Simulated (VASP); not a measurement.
# SiC (F-43m) in VASP: single point with PBE

Aim: the single point of SiC with PBE.

Everything below comes from runs of VASP 6.6.1. Logs are shortened: lines on timing, memory, paths and dates and some standing lists are left out, and cuts for length are marked.

**1. The cell of the first run**

Symmetry: F-43m, No. 216, cubic system. The conventional cell has a = 4.360 Å, b = 4.360 Å, c = 4.360 Å, α = 90.00°, β = 90.00°, γ = 90.00°. Si (site symmetry -43m) has 4 C at 1.89 Å within 2.5 Å. Within 2.5 Å of C (site symmetry -43m) lie 4 Si at 1.89 Å.

**2. Single point, PBE**

Input file INCAR:

```
PREC = Accurate
ENCUT = 600
EDIFF = 1E-6
ISMEAR = 0
SIGMA = 0.02
LREAL = False
LASPH = True
NELM = 120
ALGO = Normal
ISIF = 2
LWAVE = False
LCHARG = True
GGA = PE
LELF = True
LVHAR = True
NBANDS = 11
GGA_COMPAT = False
```

Input file KPOINTS:

```
Automatic mesh
0
Gamma
  10 10 10
```

Input file POSCAR:

```
SiC
1.0
    0.0000000000      2.1800000000      2.1800000000
    2.1800000000      0.0000000000      2.1800000000
    2.1800000000      2.1800000000      0.0000000000
Si C
1 1
Direct
    0.0000000000      0.0000000000      0.0000000000
    0.2500000000      0.2500000000      0.2500000000
```

Potentials or basis: VASP PAW PBE potentials, release 64 (Si, C).

Command:

```bash
$ cat potpaw_PBE.64/Si/POTCAR potpaw_PBE.64/C/POTCAR > POTCAR
$ mpirun -np 1 vasp_std > vasp.out
```

OUTCAR:

```text
PREC = Accurate
   ENCUT = 600
   EDIFF = 1E-6
   ISMEAR = 0
   LREAL = False
   LASPH = True
   NELM = 120
   ISIF = 2
   GGA = PE

 ion  position               nearest neighbor table
   1  0.000  0.000  0.000-   2 1.89   2 1.89   2 1.89   2 1.89
   2  0.250  0.250  0.250-   1 1.89   1 1.89   1 1.89   1 1.89

  LATTYP: Found a face centered cubic cell.
 ALAT       =     4.3600000000

  Lattice vectors:

 A1 = (   0.0000000000,   2.1800000000,   2.1800000000)
 A2 = (   2.1800000000,   0.0000000000,   2.1800000000)
 A3 = (   2.1800000000,   2.1800000000,   0.0000000000)

Analysis of symmetry for initial positions (statically):
=====================================================================
 Subroutine PRICEL returns:
 Original cell was already a primitive cell.

 Routine SETGRP: Setting up the symmetry group for a
 face centered cubic supercell.

 Subroutine GETGRP returns: Found 24 space group operations
 (whereof 24 operations were pure point group operations)
 out of a pool of 48 trial point group operations.

The static configuration has the point symmetry T_d .

Analysis of symmetry for dynamics (positions and initial velocities):
=====================================================================
 Subroutine PRICEL returns:
 Original cell was already a primitive cell.

 Routine SETGRP: Setting up the symmetry group for a
 face centered cubic supercell.

 Subroutine GETGRP returns: Found 24 space group operations
 (whereof 24 operations were pure point group operations)
 out of a pool of 48 trial point group operations.

The dynamic configuration has the point symmetry T_d .

 Subroutine INISYM returns: Found 24 space group operations
 (whereof 24 operations are pure point group operations),
 and found     1 'primitive' translations

----------------------------------------------------------------------------------------

                                     Primitive cell

  volume of cell :      20.7205

  direct lattice vectors                    reciprocal lattice vectors
     0.000000000  2.180000000  2.180000000    -0.229357798  0.229357798  0.229357798
     2.180000000  0.000000000  2.180000000     0.229357798 -0.229357798  0.229357798
     2.180000000  2.180000000  0.000000000     0.229357798  0.229357798 -0.229357798

  length of vectors
     3.082985566  3.082985566  3.082985566     0.397259360  0.397259360  0.397259360

  position of ions in fractional coordinates (direct lattice)
     0.000000000  0.000000000  0.000000000
     0.250000000  0.250000000  0.250000000

  ion indices of the primitive-cell ions
   primitive index   ion index
                 1           1
                 2           2

----------------------------------------------------------------------------------------

 KPOINTS: Automatic mesh

Automatic generation of k-mesh.
 Grid dimensions read from file:
 generate k-points for:   10   10   10

 Generating k-lattice:

  Cartesian coordinates                     Fractional coordinates (reciprocal lattice)
    -0.022935780  0.022935780  0.022935780     0.100000000  0.000000000  0.000000000
     0.022935780 -0.022935780  0.022935780     0.000000000  0.100000000  0.000000000
     0.022935780  0.022935780 -0.022935780     0.000000000  0.000000000  0.100000000

  Length of vectors
     0.039725936  0.039725936  0.039725936

  Shift w.r.t. Gamma in fractional coordinates (k-lattice)
     0.000000000  0.000000000  0.000000000

 Subroutine IBZKPT returns following result:
 ===========================================

 Found     47 irreducible k-points:

 Following reciprocal coordinates:
            Coordinates               Weight
  0.000000  0.000000  0.000000      1.000000
  0.100000  0.000000  0.000000      8.000000
  0.200000  0.000000  0.000000      8.000000
  0.300000  0.000000  0.000000      8.000000
  0.400000  0.000000  0.000000      8.000000
  0.500000  0.000000  0.000000      4.000000
[... 16 lines left out ...]
  0.300000  0.300000  0.000000      6.000000
  0.400000  0.300000  0.000000     24.000000
 [... further k-points ...]
   k-points           NKPTS =     47   k-points in BZ     NKDIM =     47   number of bands    NBANDS=     11
   number of dos      NEDOS =    301   number of ions     NIONS =      2
   total plane-waves  NPLWV =  21952
   dimension x,y,z NGX =    28 NGY =   28 NGZ =   28
   dimension x,y,z NGXF=    56 NGYF=   56 NGZF=   56
   ions per type =               1   1
   NGX,Y,Z   is equivalent  to a cutoff of  15.10, 15.10, 15.10 a.u.
   NGXF,Y,Z  is equivalent  to a cutoff of  30.20, 30.20, 30.20 a.u.
 SYSTEM =  unknown system
   PREC   = accura    normal or accurate (medium, high low for compatibility)
   ISTART =      0    job   : 0-new  1-cont  2-samecut
   ICHARG =      2    charge: 1-file 2-atom 10-const
   ISPIN  =      1    spin polarized calculation?
   LNONCOLLINEAR =      F non collinear calculations
   LSORBIT =      F    spin-orbit coupling
   LASPH  =      T    aspherical Exc in radial PAW
   ENCUT  =  600.0 eV  44.10 Ry    6.64 a.u.   6.16  6.16  6.16*2*pi/ulx,y,z
   NELM   =    120;   NELMIN=  2; NELMDL= -5     # of ELM steps
   EDIFF  = 0.1E-05   stopping-criterion for ELM
   LREAL  =      F    real-space projection
   EDIFFG = 0.1E-04   stopping-criterion for IOM
   NSW    =      0    number of steps for IOM
   IBRION =     -1    ionic relax: 0-MD 1-quasi-New 2-CG
   NFREE  =      0    steps in history (QN), initial steepest desc. (CG)
   ISIF   =      2    stress and relaxation
   ISYM   =      2    0-nonsym 1-usesym 2-fastsym
   POTIM  = 0.5000    time-step for ionic-motion
   TEBEG  =    0.0;   TEEND  =   0.0 temperature during run
   PSTRESS=    0.0 pullay stress
   NELECT =       8.0000    total number of electrons
   NUPDOWN=      -1.0000    fix difference up-down
   EMIN   =  10.00;   EMAX   =-10.00  energy-range for DOS
   EFERMI =   0.00;   METHOD = LEGACY
   ISMEAR =     0;   SIGMA  =   0.02  broadening in eV -4-tet -1-fermi 0-gaus
   EFERMI_NEDOS =   21; number of points for ismear=-14 and -15
   IALGO  =     38    algorithm
   IMIX   =      4    mixing-type and parameters
     AMIX     =   0.40;   BMIX     =  1.00
     AMIX_MAG =   1.60;   BMIX_MAG =  1.00
  volume/ion in A,a.u.               =      10.36        69.91
  Fermi-wavevector in a.u.,A,eV,Ry     =   1.192079  2.252702 19.334588  1.421052
  Thomas-Fermi vector in A             =   2.328126
   LORBIT       =      0    0 simple, 1 ext, 2 COOP (PROOUT), +10 PAW based schemes
   GGA     = PE    functional components
   LHFCALC =     F    Hartree Fock is set to
   AEXX    =    0.0000 exact exchange contribution
   IVDW    =     0    specifies the selected vdW correction
   LEPSILON=     F    determine dielectric tensor
   LRPA    =     F    only Hartree local field effects (RPA)
 non-spin polarized calculation
 Gauss-broadening in eV      SIGMA  =   0.02
  energy-cutoff  :      600.00
  volume of cell :       20.72
 maximum number of plane-waves:       701
 NGX is ok and might be reduce to    28

 number of electron       8.0000000 magnetization

 Free energy of the ion-electron system (eV)
  ---------------------------------------------------
  ext. energy  EPLUGINS =         0.00000000
  ---------------------------------------------------
  free energy    TOTEN  =       -15.05966019 eV

  energy without entropy =      -15.05966019  energy(sigma->0) =      -15.05966019

 E-fermi :   8.2441     XC(G=0): -11.3502

 val. band max:        8.0908373850   @ k =   0.0000   0.0000   0.0000
 cond. band min:       9.4493996361   @ k =   0.5000   0.5000   0.0000
 fundamental gap:      1.3585622511
 Fermi energy:         8.2441088144

 k-point     1 :       0.0000    0.0000    0.0000
  band No.  band energies     occupation
      1      -7.3015      2.00000
      2       8.0908      2.00000
      3       8.0908      2.00000
      4       8.0908      2.00000
      5      14.3081      0.00000
      6      15.3893      0.00000
      7      15.3893      0.00000
      8      15.3893      0.00000
      9      22.5902      0.00000
     10      22.5902      0.00000
     11      24.5504      0.00000

 k-point     2 :       0.1000    0.0000    0.0000
  band No.  band energies     occupation
      1      -7.1064      2.00000
      2       7.0827      2.00000
      3       7.9572      2.00000
      4       7.9572      2.00000
      5      14.5717      0.00000
      6      15.6323      0.00000
      7      15.6323      0.00000
      8      15.6617      0.00000
      9      21.6449      0.00000
     10      21.6449      0.00000
     11      24.3627      0.00000

 k-point     3 :       0.2000    0.0000    0.0000
  band No.  band energies     occupation
      1      -6.5296      2.00000
      2       4.9649      2.00000
      3       7.6506      2.00000
      4       7.6506      2.00000
      5      14.2837      0.00000
      6      15.9919      0.00000
      7      15.9919      0.00000
      8      16.8611      0.00000
      9      20.9816      0.00000
     10      20.9816      0.00000
     11      23.4757      0.00000

 k-point     4 :       0.3000    0.0000    0.0000
  band No.  band energies     occupation
      1      -5.6069      2.00000
      2       2.6549      2.00000
      3       7.3348      2.00000
      4       7.3348      2.00000
      5      13.8746      0.00000
      6      15.8561      0.00000
      7      15.8561      0.00000
      8      17.8355      0.00000
      9      21.8002      0.00000
     10      21.8002      0.00000
     11      23.2092      0.00000

 k-point     5 :       0.4000    0.0000    0.0000
  band No.  band energies     occupation
      1      -4.4662      2.00000
      2       0.6040      2.00000
      3       7.1161      2.00000
      4       7.1161      2.00000
      5      13.6037      0.00000
      6      15.4803      0.00000
      7      15.4803      0.00000
      8      18.1291      0.00000
      9      23.7241      0.00000
     10      23.7241      0.00000
     11      23.8004      0.00000
[... 211 lines left out ...]
 k-point    21 :      -0.3000    0.2000    0.0000
  band No.  band energies     occupation
      1      -4.2400      2.00000
      2       1.6829      2.00000
      3       4.2858      2.00000
      4       6.9215      2.00000
      5      13.6776      0.00000
      6      16.3330      0.00000
      7      16.8380      0.00000
      8      18.3674      0.00000
      9      20.8168      0.00000
     10      23.5313      0.00000
     11      27.1370      0.00000

 k-point    22 :      -0.2000    0.2000    0.0000
  band No.  band energies     occupation
      1      -5.2974      2.00000
      2       3.2931      2.00000
      3       4.8771      2.00000
      4       7.4437      2.00000
      5      14.6466      0.00000
      6      16.0859      0.00000
      7      16.4608      0.00000
      8      17.2397      0.00000
      9      19.6137      0.00000
     10      23.5013      0.00000
     11      27.2330      0.00000

 k-point    23 :       0.3000    0.3000    0.0000
  band No.  band energies     occupation
      1      -5.0318      2.00000
      2       3.7334      2.00000
      3       5.7308      2.00000
      4       5.7308      2.00000
      5      11.2572      0.00000
      6      13.6992      0.00000
      7      19.6118      0.00000
      8      19.6118      0.00000
      9      20.4876      0.00000
     10      25.1722      0.00000
     11      29.7583      0.00000

 k-point    24 :       0.4000    0.3000    0.0000
  band No.  band energies     occupation
      1      -4.1642      2.00000
      2       2.5126      2.00000
      3       4.9426      2.00000
      4       5.4686      2.00000
      5      10.9600      0.00000
      6      13.7102      0.00000
      7      19.6981      0.00000
      8      20.0101      0.00000
      9      21.8425      0.00000
     10      26.1558      0.00000
     11      29.3292      0.00000

 [... further k-points ...]
[... 5 lines left out ...]
  --------------------------------------------------------------------------------------
  -------------------------------------------------------------------------------------
  Total        0.3577828      0.3577828      0.3577828     -0.0000000      0.0000000     -0.0000000
  in kB       27.6649960     27.6649960     27.6649960     -0.0000000      0.0000000     -0.0000000
  external PRESSURE =      27.6649960 kB  Pullay stress =       0.0000000 kB

 VOLUME and BASIS-vectors are now :
 -----------------------------------------------------------------------------
  energy-cutoff  :      600.00
  volume of cell :       20.72
      direct lattice vectors                 reciprocal lattice vectors
     0.000000000  2.180000000  2.180000000    -0.229357798  0.229357798  0.229357798
     2.180000000  0.000000000  2.180000000     0.229357798 -0.229357798  0.229357798
     2.180000000  2.180000000  0.000000000     0.229357798  0.229357798 -0.229357798

 POSITION                                       TOTAL-FORCE (eV/Angst)
 -----------------------------------------------------------------------------------
      0.00000      0.00000      0.00000         0.000000      0.000000      0.000000
      1.09000      1.09000      1.09000        -0.000000     -0.000000     -0.000000
 -----------------------------------------------------------------------------------
    total drift:                               -0.000000     -0.000000     -0.000000

  FREE ENERGIE OF THE ION-ELECTRON SYSTEM (eV)
  ---------------------------------------------------
  free  energy   TOTEN  =       -15.0596601883 eV

  energy  without entropy=      -15.0596601883  energy(sigma->0) =      -15.05966019
```

It took 10 s on 1 thread of Intel Xeon 8481C, shared host; peak memory 0.15 GiB.

What came out:

| Property | Result |
| --- | --- |
| Free energy | -15.0597 eV |
| Pressure | 2.8 GPa |
| Band gap on the k mesh | 1.36 eV (least direct gap 4.54 eV) |

A k mesh can miss the band edges.
